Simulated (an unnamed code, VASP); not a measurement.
Y3Ti in VASP and in the unnamed code

The input INCAR:

```
  PREC = Accurate
  ENCUT = 600
  EDIFF = 1E-6
  ISMEAR = 0
  SIGMA = 0.1
  LREAL = False
  LASPH = True
  NELM = 80
  ALGO = Normal
  ISIF = 3
  LWAVE = False
  LCHARG = False
  GGA = PE
  IBRION = 2
  NSW = 90
  EDIFFG = -0.04
```

The input KPOINTS:

```
regular mesh
0
Gamma
  6 6 6
```

Contents of POSCAR:

```
Y3Ti
1.0
   -2.1994843412      2.1994843412      4.9131338530
    2.1994843412     -2.1994843412      4.9131338530
    2.1994843412      2.1994843412     -4.9131338530
Y Ti
3 1
Direct
    0.5000000000      0.5000000000      0.0000000000
    0.2500000000      0.7500000000      0.5000000000
    0.7500000000      0.2500000000      0.5000000000
    0.0000000000      0.0000000000      0.0000000000
```

Input for the unnamed code:

```yaml
crystal:
  lattice:
    - [-2.1994843412, 2.1994843412, 4.913133853]
    - [2.1994843412, -2.1994843412, 4.913133853]
    - [2.1994843412, 2.1994843412, -4.913133853]
  atoms:
    - { symbol: "Y", position: [0.5, 0.5, 0.0] }
    - { symbol: "Y", position: [0.25, 0.75, 0.5] }
    - { symbol: "Y", position: [0.75, 0.25, 0.5] }
    - { symbol: Ti, position: [0.0, 0.0, 0.0] }
basis:
  ecutwfc: 420
kpoints:
  mp_grid: { grid: [6, 6, 6] }
hamiltonian:
  xc: pbe
scf:
  occupations: { method: gaussian, width: 0.1 }
  lower_state_search: "off"
output:
  forces: true
  stress: true
  eigenvalues: true
relax:
  adjacent_minimum: "off"
  f_tol: 0.04
  max_steps: 70
  cell: { stress_tol: 0.4 }
```

Alike in both runs: task relaxation of cell and atoms; functional PBE; k mesh 6 × 6 × 6; occupations gaussian, width 0.1 eV; no spin polarisation.

```csv
,VASP,unnamed code
version,VASP 6.6.1,unnamed code
potentials or method,"VASP PAW PBE potentials, release 64 (Y_sv, Ti_sv), cutoff 600 eV","scalar-relativistic, plane waves, PAW"
valence electrons in the cell,45,45
```

VASP gave:

| Quantity | Value |
| --- | --- |
| gap on the k mesh at the Fermi level, each at its own relaxed structure (eV) | none |
| relaxed volume (Å³/atom) | 27.78 |
| relaxed length of the cell vector where the two differ most in proportion (Å) | 5.862 |

Q: Which values does the unnamed code return?

A: gap on the k mesh at the Fermi level, each at its own relaxed structure (eV): none; relaxed volume (Å³/atom): 27.89; relaxed length of the cell vector where the two differ most in proportion (Å): 5.875.

A gap of «none» marks a metal or a gap that the smearing closes.

Noted on VASP's run: the volume moved by over 15 %.

How long it took:

|  | VASP | unnamed code |
| --- | --- | --- |
| wall time | not given | 34 s |
| run on | 1 core | 1 thread |
| processor | Intel Xeon 6975P-C (Granite Rapids) | Arm Neoverse V2 |
| launch command | `mpirun -np 1 vasp_std > vasp.out` | `dft run input.yaml --threads 1 --pin off --max-ram 2560MiB --backend cpu --events-out ev --progress --plain --runs-dir out` |

Each run was timed once on a shared host, so it is rough. The unnamed code's time covers its whole relaxation, of 6 steps. The unnamed code was a development build. These times show the scale of the cost.
